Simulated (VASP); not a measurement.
# Pd (Fm-3m) in VASP: notebook

The runs below take Pd through single point, relaxation of cell and atoms, with LDA, PBE.

All numbers are computed with VASP 6.6.1; they aren't measurements. Logs are shortened: lines on timing, memory, paths and dates and some standing lists are left out, and cuts for length are marked.

### Step 1. The cell of the first run

The structure is cubic, space group Fm-3m (No. 225). The conventional cell has a = 3.839 Å, b = 3.839 Å, c = 3.839 Å, α = 90.00°, β = 90.00°, γ = 90.00°. Pd (site symmetry m-3m) has 12 Pd at 2.71 Å within 3.6 Å.

### Step 2. Single point, LDA

INCAR

```
SYSTEM = Pd
PREC = Accurate ; ENCUT = 500
EDIFF = 1E-6 ; ISMEAR = -1
SIGMA = 0.05 ; LREAL = .FALSE.
LASPH = .TRUE. ; NELM = 120
ALGO = Normal ; ISIF = 2
LWAVE = .FALSE. ; LCHARG = .TRUE.
GGA = CA ; LELF = .TRUE.
LVHAR = .TRUE. ; NBANDS = 11
GGA_COMPAT = .FALSE.
```

KPOINTS

```
Automatic mesh
0
G
  17 17 17
  0 0 0
```

POSCAR

```
Pd
1.0
    0.0000000000      1.9195793290      1.9195793290
    1.9195793290      0.0000000000      1.9195793290
    1.9195793290      1.9195793290      0.0000000000
Pd
1
Direct
    0.0000000000      0.0000000000      0.0000000000
```

Potentials or basis: VASP PAW LDA potentials, release 64 (Pd).

Started as:

```console
cat potpaw_LDA.64/Pd/POTCAR > POTCAR
mpirun -np 1 vasp_std > vasp.out
```

OUTCAR:

```text
SYSTEM = Pd
   PREC = Accurate
   ENCUT = 500
   EDIFF = 1E-6
   ISMEAR = -1
   LREAL = .FALSE.
   LASPH = .TRUE.
   NELM = 120
   ISIF = 2
   GGA = CA

 ion  position               nearest neighbor table
   1  0.000  0.000  0.000-

  LATTYP: Found a face centered cubic cell.
 ALAT       =     3.8391586580

  Lattice vectors:

 A1 = (   0.0000000000,   1.9195793290,   1.9195793290)
 A2 = (   1.9195793290,   0.0000000000,   1.9195793290)
 A3 = (   1.9195793290,   1.9195793290,   0.0000000000)

Analysis of symmetry for initial positions (statically):
=====================================================================
 Subroutine PRICEL returns:
 Original cell was already a primitive cell.

 Routine SETGRP: Setting up the symmetry group for a
 face centered cubic supercell.

 Subroutine GETGRP returns: Found 48 space group operations
 (whereof 48 operations were pure point group operations)
 out of a pool of 48 trial point group operations.

The static configuration has the point symmetry O_h .

Analysis of symmetry for dynamics (positions and initial velocities):
=====================================================================
 Subroutine PRICEL returns:
 Original cell was already a primitive cell.

 Routine SETGRP: Setting up the symmetry group for a
 face centered cubic supercell.

 Subroutine GETGRP returns: Found 48 space group operations
 (whereof 48 operations were pure point group operations)
 out of a pool of 48 trial point group operations.

The dynamic configuration has the point symmetry O_h .

 Subroutine INISYM returns: Found 48 space group operations
 (whereof 48 operations are pure point group operations),
 and found     1 'primitive' translations

----------------------------------------------------------------------------------------

                                     Primitive cell

  volume of cell :      14.1465

  direct lattice vectors                    reciprocal lattice vectors
     0.000000000  1.919579329  1.919579329    -0.260473736  0.260473736  0.260473736
     1.919579329  0.000000000  1.919579329     0.260473736 -0.260473736  0.260473736
     1.919579329  1.919579329  0.000000000     0.260473736  0.260473736 -0.260473736

  length of vectors
     2.714695121  2.714695121  2.714695121     0.451153745  0.451153745  0.451153745

  position of ions in fractional coordinates (direct lattice)
     0.000000000  0.000000000  0.000000000

  ion indices of the primitive-cell ions
   primitive index   ion index
                 1           1

----------------------------------------------------------------------------------------

 KPOINTS: Automatic mesh

Automatic generation of k-mesh.
 Grid dimensions read from file:
 generate k-points for:   17   17   17

 Generating k-lattice:

  Cartesian coordinates                     Fractional coordinates (reciprocal lattice)
    -0.015321984  0.015321984  0.015321984     0.058823529  0.000000000  0.000000000
     0.015321984 -0.015321984  0.015321984     0.000000000  0.058823529  0.000000000
     0.015321984  0.015321984 -0.015321984     0.000000000  0.000000000  0.058823529

  Length of vectors
     0.026538456  0.026538456  0.026538456

  Shift w.r.t. Gamma in fractional coordinates (k-lattice)
     0.000000000  0.000000000  0.000000000

 Subroutine IBZKPT returns following result:
 ===========================================

 Found    165 irreducible k-points:

 Following reciprocal coordinates:
            Coordinates               Weight
  0.000000  0.000000  0.000000      1.000000
  0.058824  0.000000  0.000000      8.000000
  0.117647  0.000000  0.000000      8.000000
  0.176471  0.000000  0.000000      8.000000
  0.235294  0.000000  0.000000      8.000000
  0.294118  0.000000  0.000000      8.000000
[... 16 lines left out ...]
 -0.176471  0.058824  0.000000     24.000000
 -0.117647  0.058824  0.000000     24.000000
 [... further k-points ...]
   k-points           NKPTS =    165   k-points in BZ     NKDIM =    165   number of bands    NBANDS=     11
   number of dos      NEDOS =    301   number of ions     NIONS =      1
   total plane-waves  NPLWV =   8000
   dimension x,y,z NGX =    20 NGY =   20 NGZ =   20
   dimension x,y,z NGXF=    40 NGYF=   40 NGZF=   40
   ions per type =               1
   NGX,Y,Z   is equivalent  to a cutoff of  12.25, 12.25, 12.25 a.u.
   NGXF,Y,Z  is equivalent  to a cutoff of  24.50, 24.50, 24.50 a.u.
 SYSTEM =  Pd
   PREC   = accura    normal or accurate (medium, high low for compatibility)
   ISTART =      0    job   : 0-new  1-cont  2-samecut
   ICHARG =      2    charge: 1-file 2-atom 10-const
   ISPIN  =      1    spin polarized calculation?
   LNONCOLLINEAR =      F non collinear calculations
   LSORBIT =      F    spin-orbit coupling
   LASPH  =      T    aspherical Exc in radial PAW
   ENCUT  =  500.0 eV  36.75 Ry    6.06 a.u.   4.95  4.95  4.95*2*pi/ulx,y,z
   NELM   =    120;   NELMIN=  2; NELMDL= -5     # of ELM steps
   EDIFF  = 0.1E-05   stopping-criterion for ELM
   LREAL  =      F    real-space projection
[... 7 lines left out ...]
   TEBEG  =    0.0;   TEEND  =   0.0 temperature during run
   PSTRESS=    0.0 pullay stress
   NELECT =      10.0000    total number of electrons
   NUPDOWN=      -1.0000    fix difference up-down
   EMIN   =  10.00;   EMAX   =-10.00  energy-range for DOS
   EFERMI =   0.00;   METHOD = LEGACY
   ISMEAR =    -1;   SIGMA  =   0.05  broadening in eV -4-tet -1-fermi 0-gaus
   EFERMI_NEDOS =   21; number of points for ismear=-14 and -15
   IALGO  =     38    algorithm
   IMIX   =      4    mixing-type and parameters
     AMIX     =   0.40;   BMIX     =  1.00
     AMIX_MAG =   1.60;   BMIX_MAG =  1.00
  volume/ion in A,a.u.               =      14.15        95.47
  Fermi-wavevector in a.u.,A,eV,Ry     =   1.458340  2.755863 28.936263  2.126755
  Thomas-Fermi vector in A             =   2.575036
   LORBIT       =      0    0 simple, 1 ext, 2 COOP (PROOUT), +10 PAW based schemes
   GGA     = CA    functional components
   LHFCALC =     F    Hartree Fock is set to
   AEXX    =    0.0000 exact exchange contribution
   IVDW    =     0    specifies the selected vdW correction
   LEPSILON=     F    determine dielectric tensor
   LRPA    =     F    only Hartree local field effects (RPA)
 non-spin polarized calculation
  energy-cutoff  :      500.00
  volume of cell :       14.15
 maximum number of plane-waves:       369
   NGX =  9   NGY =  9   NGZ =  9

 number of electron      10.0000005 magnetization

 Free energy of the ion-electron system (eV)
  ---------------------------------------------------
  ext. energy  EPLUGINS =         0.00000000
  ---------------------------------------------------
  free energy    TOTEN  =        -6.50036228 eV

  energy without entropy =       -6.47979163  energy(sigma->0) =       -6.49007696

 E-fermi :  10.3069     XC(G=0): -13.7755

 val. band max:       10.3026573201   @ k =   0.3529   0.2353   0.1176
 cond. band min:      10.3094830056   @ k =  -0.1765   0.1765   0.0588
 fundamental gap:      0.0068256855
 Fermi energy:        10.3068529096

 k-point     1 :       0.0000    0.0000    0.0000
  band No.  band energies     occupation
      1       2.7590      2.00000
      2       7.2477      2.00000
      3       7.2477      2.00000
      4       7.2477      2.00000
      5       9.0091      2.00000
      6       9.0091      2.00000
      7      27.4642      0.00000
      8      32.4258      0.00000
      9      32.4258      0.00000
     10      32.4258      0.00000
     11      35.9148      0.00000

 k-point     2 :       0.0588    0.0000    0.0000
  band No.  band energies     occupation
      1       2.8898      2.00000
      2       7.1988      2.00000
      3       7.2948      2.00000
      4       7.2948      2.00000
      5       8.9856      2.00000
      6       8.9856      2.00000
      7      27.6171      0.00000
      8      31.6034      0.00000
      9      32.5875      0.00000
     10      32.5875      0.00000
     11      35.9359      0.00000

 k-point     3 :       0.1176    0.0000    0.0000
  band No.  band energies     occupation
      1       3.2652      2.00000
      2       7.0801      2.00000
      3       7.4154      2.00000
      4       7.4154      2.00000
      5       8.9388      2.00000
      6       8.9388      2.00000
      7      27.9672      0.00000
      8      29.9555      0.00000
      9      33.0467      0.00000
     10      33.0467      0.00000
     11      35.9480      0.00000

 k-point     4 :       0.1765    0.0000    0.0000
  band No.  band energies     occupation
      1       3.8184      2.00000
      2       6.9845      2.00000
      3       7.5412      2.00000
      4       7.5412      2.00000
      5       8.9432      2.00000
      6       8.9432      2.00000
      7      27.5797      0.00000
      8      28.8107      0.00000
      9      33.7131      0.00000
     10      33.7131      0.00000
     11      36.0242      0.00000
[... 239 lines left out ...]
 k-point    22 :      -0.2353    0.0588    0.0000
  band No.  band energies     occupation
      1       4.6319      2.00000
      2       7.0757      2.00000
      3       7.5876      2.00000
      4       7.6317      2.00000
      5       8.9185      2.00000
      6       9.5503      2.00000
      7      25.0368      0.00000
      8      28.5810      0.00000
      9      32.7786      0.00000
     10      35.1373      0.00000
     11      35.9930      0.00000

 k-point    23 :      -0.1765    0.0588    0.0000
  band No.  band energies     occupation
      1       4.1247      2.00000
      2       6.8818      2.00000
      3       7.6132      2.00000
      4       7.6298      2.00000
      5       8.7337      2.00000
      6       9.2347      2.00000
      7      27.0778      0.00000
      8      28.7696      0.00000
      9      32.7143      0.00000
     10      34.9196      0.00000
     11      35.5467      0.00000

 k-point    24 :      -0.1176    0.0588    0.0000
  band No.  band energies     occupation
      1       3.5443      2.00000
      2       6.9617      2.00000
      3       7.4996      2.00000
      4       7.5336      2.00000
      5       8.7601      2.00000
      6       9.0818      2.00000
      7      28.1516      0.00000
      8      29.3211      0.00000
      9      32.3649      0.00000
     10      33.9172      0.00000
     11      35.9685      0.00000

 [... further k-points ...]

------------------------ aborting loop because EDIFF is reached ----------------------------------------

  FORCE on cell =-STRESS in cart. coord.  units (eV):
  Direction    XX          YY          ZZ          XY          YZ          ZX
  --------------------------------------------------------------------------------------
  -------------------------------------------------------------------------------------
  Total        0.0319503      0.0319503      0.0319503      0.0000000      0.0000000     -0.0000000
  in kB        3.6185754      3.6185754      3.6185754      0.0000000      0.0000000     -0.0000000
  external PRESSURE =       3.6185754 kB  Pullay stress =       0.0000000 kB

 VOLUME and BASIS-vectors are now :
 -----------------------------------------------------------------------------
  energy-cutoff  :      500.00
  volume of cell :       14.15
      direct lattice vectors                 reciprocal lattice vectors
     0.000000000  1.919579329  1.919579329    -0.260473736  0.260473736  0.260473736
     1.919579329  0.000000000  1.919579329     0.260473736 -0.260473736  0.260473736
     1.919579329  1.919579329  0.000000000     0.260473736  0.260473736 -0.260473736

 POSITION                                       TOTAL-FORCE (eV/Angst)
 -----------------------------------------------------------------------------------
      0.00000      0.00000      0.00000         0.000000      0.000000      0.000000
 -----------------------------------------------------------------------------------
    total drift:                                0.000000      0.000000      0.000000

  FREE ENERGIE OF THE ION-ELECTRON SYSTEM (eV)
  ---------------------------------------------------
  free  energy   TOTEN  =        -6.5003622804 eV

  energy  without entropy=       -6.4797916311  energy(sigma->0) =       -6.49007696
```

Wall time 23 s (1 thread of Intel Xeon 8481C, shared host); peak memory 0.14 GiB.

Results:

```yaml
Free_energy: -6.5004 eV
Pressure: 0.4 GPa
Band_gap_on_the_k_mesh: zero (bands 5 and 6 overlap by 1.67 eV)
```

Levels at points of the mesh, in eV from the Fermi level:
```
           k point  band 3  band 4  band 5  band 6  band 7  band 8
(0.00, 0.00, 0.00)   -3.06   -3.06   -1.30   -1.30   17.16   22.12
```

### Step 3. Relaxation of cell and atoms, PBE

This run uses another cell than the first one, of 14.71 Å³/atom.

INCAR

```
SYSTEM = Pd
ALGO = Normal
EDIFF = 1E-7
EDIFFG = -0.01
ENCUT = 500
GGA = PE
GGA_COMPAT = .False.
IBRION = 2
ISIF = 3
ISMEAR = -1
LASPH = .True.
LCHARG = .False.
LREAL = .False.
LWAVE = .False.
NELM = 120
NELMIN = 4
NSW = 80
PREC = Accurate
SIGMA = 0.05
```

KPOINTS

```
k-points
0
Gamma
  17 17 17
  0 0 0
```

POSCAR

```
Pd
1.0
    0.0000000000      1.9449000000      1.9449000000
    1.9449000000      0.0000000000      1.9449000000
    1.9449000000      1.9449000000      0.0000000000
Pd
1
Direct
    0.0000000000      0.0000000000      0.0000000000
```

Potentials or basis: VASP PAW PBE potentials, release 64 (Pd).

Started as:

```console
cat potpaw_PBE.64/Pd/POTCAR > POTCAR
mpirun -np 1 vasp_std > vasp.out
```

Run time: 32 s. Hardware: 1 thread of Intel Xeon (Emerald Rapids), shared host; peak memory 0.15 GiB.

Results (log left out):

```yaml
Free_energy: -5.2228 eV
Relaxed_volume: 15.32 Å³/atom
Relaxed_cell: a = 2.788 Å, b = 2.788 Å, c = 2.788 Å, α = 60.00°, β = 60.00°, γ = 60.00°
Space_group_after_relaxing_to_0.1_Å: Fm-3m (No. 225)
Energy_gained_by_relaxing: 13.1 meV/atom
Ionic_steps: 3
Pressure_after_relaxing: -0.1 GPa
Band_gap_on_the_k_mesh: zero (bands 5 and 6 overlap by 1.46 eV)
```

Step by step:
| step | energy change (eV) | largest force (eV/Å) | pressure (GPa) | volume (Å³) |
| --- | --- | --- | --- | --- |
| 1 | 0.0000 | 0.0000 | 7.37 | 14.71 |
| 2 | 0.0107 | 0.0000 | -8.03 | 16.20 |
| 3 | -0.0131 | 0.0000 | -0.07 | 15.32 |

Final structure:
```yaml
crystal:
  lattice:
    - [0.00000, 1.97122, 1.97122]
    - [1.97122, 0.00000, 1.97122]
    - [1.97122, 1.97122, 0.00000]
  atoms:
    - { symbol: Pd, position: [0.00000, 0.00000, 0.00000] }
```

Levels at points of the mesh, in eV from the Fermi level:
```csv
k point,band 2,band 3,band 4,band 5,band 6,band 7,band 8,band 9
"(0.00, 0.00, 0.00)",-2.66,-2.66,-2.66,-1.15,-1.15,17.18,21.74,21.74
```

PBE usually gives volumes a little too large and moduli too small. Zero-point motion and thermal expansion aren't in these numbers.

(Continued in part 2 of 2.)
